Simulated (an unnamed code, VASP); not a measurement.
# SiB2Ir2: VASP beside the unnamed code

POSCAR

```
SiB2Ir2
1.0
    0.0000000000      3.0263590000      0.0000000000
    3.0263590000      0.0000000000      0.0000000000
    1.5131800000      1.5131800000     -6.4451210000
Ir B Si
2 2 1
Direct
    0.3734700000      0.3734700000      0.2530600000
    0.6265300000      0.6265300000      0.7469400000
    0.7500000000      0.2500000000      0.5000000000
    0.2500000000      0.7500000000      0.5000000000
    0.0000000000      0.0000000000      0.0000000000
```

Contents of INCAR.step1:

```
SYSTEM = SiB2Ir2
ALGO     = Normal         ! electronic algorithm
EDIFF    = 1E-5           ! SCF threshold, eV
ENCUT    = 550            ! plane-wave cutoff, eV
GGA      = PE             ! functional
GGA_COMPAT= .FALSE.      
ISMEAR   = 0              ! smearing method
LASPH    = .TRUE.         ! aspherical terms in the spheres
LCHARG   = .FALSE.        ! write CHGCAR
LREAL    = .FALSE.        ! projectors in reciprocal space
LWAVE    = .TRUE.         ! write WAVECAR
NBANDS   = 22             ! bands
NELM     = 120            ! most SCF steps
PREC     = Accurate       ! precision mode
SIGMA    = 0.0225         ! smearing width, eV
```

File INCAR.step2:

```
SYSTEM = SiB2Ir2
ALGO     = Normal         ! electronic algorithm
EDIFF    = 1E-6           ! SCF threshold, eV
ENCUT    = 550            ! plane-wave cutoff, eV
GGA_COMPAT= .FALSE.      
ISIF     = 2              ! what is computed and relaxed
ISMEAR   = 0              ! smearing method
ISTART   = 1            
LASPH    = .TRUE.         ! aspherical terms in the spheres
LCHARG   = .FALSE.        ! write CHGCAR
LMIXTAU  = .TRUE.       
LREAL    = .FALSE.        ! projectors in reciprocal space
LWAVE    = .FALSE.        ! write WAVECAR
METAGGA  = R2SCAN         ! meta-GGA
NBANDS   = 22             ! bands
NELM     = 120            ! most SCF steps
PREC     = Accurate       ! precision mode
SIGMA    = 0.0225         ! smearing width, eV
```

KPOINTS

```
k-points
0
G
  6 6 6
  0 0 0
```

Input for the unnamed code:

```yaml
crystal:
  lattice:
    - [0.0, 3.026359, 0.0]
    - [3.026359, 0.0, 0.0]
    - [1.51318, 1.51318, -6.445121]
  atoms:
    - { symbol: Ir, position: [0.37347, 0.37347, 0.25306] }
    - { symbol: Ir, position: [0.62653, 0.62653, 0.74694] }
    - { symbol: B, position: [0.75, 0.25, 0.5] }
    - { symbol: B, position: [0.25, 0.75, 0.5] }
    - { symbol: Si, position: [0.0, 0.0, 0.0] }
  symmetry: { tolerance: 0.0003 }
kpoints:
  mp_grid: { grid: [6, 6, 6], shift: [0, 0, 0] }
magnetization:
  spin_polarized: false
scf:
  occupations: { method: gaussian, width: 0.0225 }
  mixing: { preconditioner: kerker }
hamiltonian:
  pseudopotentials: { kind: paw }
  xc: r2scan
basis:
  ecutwfc: 500
output:
  forces: true
  stress: true
  eigenvalues: true
  write_density: true
  write_potential: true
  elf: true
  volumetric_format: npy
```

Alike in both runs: task single point; functional r2SCAN; k mesh 6 × 6 × 6; occupations gaussian, width 0.0225 eV; no spin polarisation.

|  | VASP | unnamed code |
| --- | --- | --- |
| version | VASP 6.6.1 | unnamed code |
| potentials or method | VASP PAW PBE potentials, release 64 (Ir, B, Si) | PAW plane waves |
| plane-wave cutoff (eV) | 550 | 500 |
| valence electrons in the cell | 28 | 44 |

|  | VASP | unnamed code | unnamed code less VASP |
| --- | --- | --- | --- |
| gap on the k mesh at the Fermi level (eV) | none | none | - |
| pressure (GPa) | -13.6 | -14.8 | -1.21 |
| traceless stress, the component that is largest in VASP (GPa) | -8.15 | -8.37 | -0.223 |
| rms of the force components (eV/Å) | 0.054 | 0.015 | -0.0397 |

VASP's potentials were made for PBE, not for r2SCAN. Atom by atom the forces differ by 0.040 eV/Å (rms over components). A gap of «none» marks a metal or a gap that the smearing closes. VASP's potentials hold 28 valence electrons a cell and the unnamed code's 44, so a difference there can come from the potentials and not from the codes.

Neither program's run includes spin-orbit coupling.
